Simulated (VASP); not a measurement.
# Mg4BrO3 (P-43m) in VASP: single point with PBE

Aim: the single point of Mg4BrO3 with PBE.

Program: VASP 6.6.1. These are calculated values, not measurements. Logs are shortened: lines on timing, memory, paths and dates and some standing lists are left out, and cuts for length are marked.

**1. The cell of the first run**

It takes space group P-43m (No. 215, cubic). The conventional cell has a = 5.013 Å, b = 5.013 Å, c = 5.013 Å, α = 90.00°, β = 90.00°, γ = 90.00°. Mg (site symmetry 3m) has 3 O at 2.07 Å and 1 Br at 2.58 Å within 2.7 Å. Br (site symmetry -43m) has 4 Mg at 2.58 Å within 3.4 Å. Within 2.7 Å of O (site symmetry -42m) lie 4 Mg at 2.07 Å.

**2. Single point, PBE**

File INCAR:

```
  PREC = Accurate
  ENCUT = 600
  EDIFF = 1E-6
  ISMEAR = 0
  SIGMA = 0.1
  LREAL = F
  LASPH = T
  NELM = 120
  ALGO = Normal
  ISIF = 2
  LWAVE = F
  LCHARG = T
  GGA = PE
  LELF = T
  LVHAR = T
  NBANDS = 26
  GGA_COMPAT = F
```

File KPOINTS:

```
regular mesh
0
Gamma
  8 8 8
```

File POSCAR:

```
Mg4BrO3
1.0
    5.0134284770      0.0000000000      0.0000000000
    0.0000000000      5.0134284770      0.0000000000
    0.0000000000      0.0000000000      5.0134284770
Mg Br O
4 1 3
Direct
    0.7972363016      0.7972363016      0.7972363016
    0.7972363016      0.2027636984      0.2027636984
    0.2027636984      0.7972363016      0.2027636984
    0.2027636984      0.2027636984      0.7972363016
    0.5000000000      0.5000000000      0.5000000000
    0.0000000000      0.0000000000      0.5000000000
    0.0000000000      0.5000000000      0.0000000000
    0.5000000000      0.0000000000      0.0000000000
```

Potentials or basis: VASP PAW PBE potentials, release 64 (Mg, Br, O).

Started as:

```console
cat potpaw_PBE.64/Mg/POTCAR potpaw_PBE.64/Br/POTCAR potpaw_PBE.64/O/POTCAR > POTCAR
mpirun -np 1 vasp_std > vasp.out
```

OUTCAR:

```text
PREC = Accurate
   ENCUT = 600
   EDIFF = 1E-6
   ISMEAR = 0
   LREAL = F
   LASPH = T
   NELM = 120
   ISIF = 2
   GGA = PE

 ion  position               nearest neighbor table
   1  0.797  0.797  0.797-   6 2.07   7 2.07   8 2.07   5 2.58   3 2.88   4 2.88   2 2.88   2 3.61
                             3 3.61   2 3.61   4 3.61   3 3.61   4 3.61
   2  0.797  0.203  0.203-   6 2.07   7 2.07   8 2.07   5 2.58   3 2.88   4 2.88   1 2.88   4 3.61
                             1 3.61   3 3.61   1 3.61   3 3.61   4 3.61
   3  0.203  0.797  0.203-   6 2.07   7 2.07   8 2.07   5 2.58   2 2.88   4 2.88   1 2.88   4 3.61
                             1 3.61   2 3.61   1 3.61   2 3.61   4 3.61
   4  0.203  0.203  0.797-   6 2.07   7 2.07   8 2.07   5 2.58   2 2.88   3 2.88   1 2.88   3 3.61
                             1 3.61   2 3.61   1 3.61   2 3.61   3 3.61
   5  0.500  0.500  0.500-   1 2.58   2 2.58   3 2.58   4 2.58
   6  0.000  0.000  0.500-   1 2.07   2 2.07   3 2.07   4 2.07
   7  0.000  0.500  0.000-   1 2.07   2 2.07   3 2.07   4 2.07
   8  0.500  0.000  0.000-   1 2.07   2 2.07   3 2.07   4 2.07

  LATTYP: Found a simple cubic cell.
 ALAT       =     5.0134284770

  Lattice vectors:

 A1 = (   5.0134284770,   0.0000000000,   0.0000000000)
 A2 = (   0.0000000000,   5.0134284770,   0.0000000000)
 A3 = (   0.0000000000,   0.0000000000,   5.0134284770)

Analysis of symmetry for initial positions (statically):
=====================================================================
 Subroutine PRICEL returns:
 Original cell was already a primitive cell.

 Routine SETGRP: Setting up the symmetry group for a
 simple cubic supercell.

 Subroutine GETGRP returns: Found 24 space group operations
 (whereof 24 operations were pure point group operations)
 out of a pool of 48 trial point group operations.

The static configuration has the point symmetry T_d .

Analysis of symmetry for dynamics (positions and initial velocities):
=====================================================================
 Subroutine PRICEL returns:
 Original cell was already a primitive cell.

 Routine SETGRP: Setting up the symmetry group for a
 simple cubic supercell.

 Subroutine GETGRP returns: Found 24 space group operations
 (whereof 24 operations were pure point group operations)
 out of a pool of 48 trial point group operations.

The dynamic configuration has the point symmetry T_d .

 Subroutine INISYM returns: Found 24 space group operations
 (whereof 24 operations are pure point group operations),
 and found     1 'primitive' translations

[... 114 lines left out ...]
   POTIM  = 0.5000    time-step for ionic-motion
   TEBEG  =    0.0;   TEEND  =   0.0 temperature during run
   PSTRESS=    0.0 pullay stress
   NELECT =      33.0000    total number of electrons
   NUPDOWN=      -1.0000    fix difference up-down
   EMIN   =  10.00;   EMAX   =-10.00  energy-range for DOS
   EFERMI =   0.00;   METHOD = LEGACY
   ISMEAR =     0;   SIGMA  =   0.10  broadening in eV -4-tet -1-fermi 0-gaus
   EFERMI_NEDOS =   21; number of points for ismear=-14 and -15
   IALGO  =     38    algorithm
   IMIX   =      4    mixing-type and parameters
     AMIX     =   0.40;   BMIX     =  1.00
     AMIX_MAG =   1.60;   BMIX_MAG =  1.00
  volume/ion in A,a.u.               =      15.75       106.29
  Fermi-wavevector in a.u.,A,eV,Ry     =   1.047397  1.979293 14.926141  1.097040
  Thomas-Fermi vector in A             =   2.182275
   LORBIT       =      0    0 simple, 1 ext, 2 COOP (PROOUT), +10 PAW based schemes
   GGA     = PE    functional components
   LHFCALC =     F    Hartree Fock is set to
   AEXX    =    0.0000 exact exchange contribution
   IVDW    =     0    specifies the selected vdW correction
   LEPSILON=     F    determine dielectric tensor
   LRPA    =     F    only Hartree local field effects (RPA)
 non-spin polarized calculation
 Gauss-broadening in eV      SIGMA  =   0.10
  energy-cutoff  :      600.00
  volume of cell :      126.01
 maximum number of plane-waves:      4224
   NGX = 21   NGY = 21   NGZ = 21

 number of electron      33.0000002 magnetization

 Free energy of the ion-electron system (eV)
  ---------------------------------------------------
  ext. energy  EPLUGINS =         0.00000000
  ---------------------------------------------------
  free energy    TOTEN  =       -38.51791489 eV

  energy without entropy =      -38.51093736  energy(sigma->0) =      -38.51442613

 E-fermi :   4.4137     XC(G=0):  -9.0970

 val. band max:        4.3973525650   @ k =   0.3750   0.2500   0.1250
 cond. band min:       4.5358202551   @ k =   0.5000   0.2500   0.0000
 fundamental gap:      0.1384676900
 Fermi energy:         4.4136860538

 k-point     1 :       0.0000    0.0000    0.0000
  band No.  band energies     occupation
      1     -14.8150      2.00000
      2     -14.3563      2.00000
      3     -14.3563      2.00000
      4     -13.4841      2.00000
      5      -2.4872      2.00000
      6      -2.4872      2.00000
[... 685 lines left out ...]
     25      10.1997      0.00000
     26      10.4800      0.00000

 [... further k-points ...]

------------------------ aborting loop because EDIFF is reached ----------------------------------------

  FORCE on cell =-STRESS in cart. coord.  units (eV):
  Direction    XX          YY          ZZ          XY          YZ          ZX
  --------------------------------------------------------------------------------------
  -------------------------------------------------------------------------------------
  Total       -0.2899652     -0.2899652     -0.2899652     -0.0000000     -0.0000000      0.0000000
  in kB       -3.6868210     -3.6868210     -3.6868210     -0.0000000     -0.0000000      0.0000000
  external PRESSURE =      -3.6868210 kB  Pullay stress =       0.0000000 kB

 VOLUME and BASIS-vectors are now :
 -----------------------------------------------------------------------------
  energy-cutoff  :      600.00
  volume of cell :      126.01
      direct lattice vectors                 reciprocal lattice vectors
     5.013428477  0.000000000  0.000000000     0.199464300  0.000000000  0.000000000
     0.000000000  5.013428477  0.000000000     0.000000000  0.199464300  0.000000000
     0.000000000  0.000000000  5.013428477     0.000000000  0.000000000  0.199464300

 POSITION                                       TOTAL-FORCE (eV/Angst)
 -----------------------------------------------------------------------------------
      3.99689      3.99689      3.99689         0.009117      0.009117      0.009117
      3.99689      1.01654      1.01654         0.009117     -0.009117     -0.009117
      1.01654      3.99689      1.01654        -0.009117      0.009117     -0.009117
      1.01654      1.01654      3.99689        -0.009117     -0.009117      0.009117
      2.50671      2.50671      2.50671        -0.000000     -0.000000     -0.000000
      0.00000      0.00000      2.50671        -0.000000     -0.000000     -0.000000
      0.00000      2.50671      0.00000        -0.000000     -0.000000     -0.000000
      2.50671      0.00000      0.00000        -0.000000     -0.000000     -0.000000
 -----------------------------------------------------------------------------------
    total drift:                               -0.000000     -0.000000     -0.000000

  FREE ENERGIE OF THE ION-ELECTRON SYSTEM (eV)
  ---------------------------------------------------
  free  energy   TOTEN  =       -38.5179148946 eV

  energy  without entropy=      -38.5109373649  energy(sigma->0) =      -38.51442613
```

stdout:

```text
POSCAR found type information on POSCAR MgBrO
 POSCAR found :  3 types and       8 ions
 scaLAPACK will be used
 LDA part: xc-table for (Slater+PW92), standard interpolation
 POSCAR, INCAR and KPOINTS ok, starting setup
 FFT: planning ... GRIDC
 FFT: planning ... GRID_SOFT
 FFT: planning ... GRID
 WAVECAR not read
 entering main loop
```

Wall time 2.1 min (1 thread of Intel Xeon (Emerald Rapids), shared host); peak memory 0.33 GiB.

What came out:

* Free energy: -38.5179 eV
* Pressure: -0.4 GPa
* Largest force: 0.016 eV/Å
* Band gap on the k mesh: zero (an odd number of electrons rules out a gap without spin polarisation)

Forces in eV/Å, atoms in the order of the input:
```
Mg   0.009  0.009  0.009
Mg   0.009 -0.009 -0.009
Mg  -0.009  0.009 -0.009
Mg  -0.009 -0.009  0.009
Br   0.000  0.000  0.000
O    0.000  0.000  0.000
O    0.000  0.000  0.000
O    0.000  0.000  0.000
```

Levels at points of the mesh, in eV from the Fermi level:
| k point | band 13 | band 14 | band 15 | band 16 | band 17 | band 18 | band 19 | band 20 | band 21 | band 22 |
| --- | --- | --- | --- | --- | --- | --- | --- | --- | --- | --- |
| (0.00, 0.00, 0.00) | -4.40 | -4.01 | -4.01 | -4.01 | -2.07 | 1.04 | 1.58 | 1.58 | 4.49 | 4.49 |
| (0.50, 0.00, 0.00) | -4.39 | -4.39 | -4.31 | -4.31 | -0.31 | 1.59 | 2.77 | 3.76 | 4.77 | 4.77 |
| (0.50, 0.50, 0.00) | -4.61 | -4.16 | -4.16 | -4.01 | 0.68 | 3.22 | 3.50 | 3.50 | 3.60 | 4.98 |
| (0.50, 0.50, 0.50) | -4.26 | -3.99 | -3.99 | -3.99 | 1.71 | 2.05 | 2.05 | 2.05 | 4.47 | 5.56 |

Caveat: an odd number of electrons without spin polarisation forces a metal; a magnetic or distorted state may lie lower.

The gap in the log of VASP goes by the Fermi energy; the results here count the filled bands.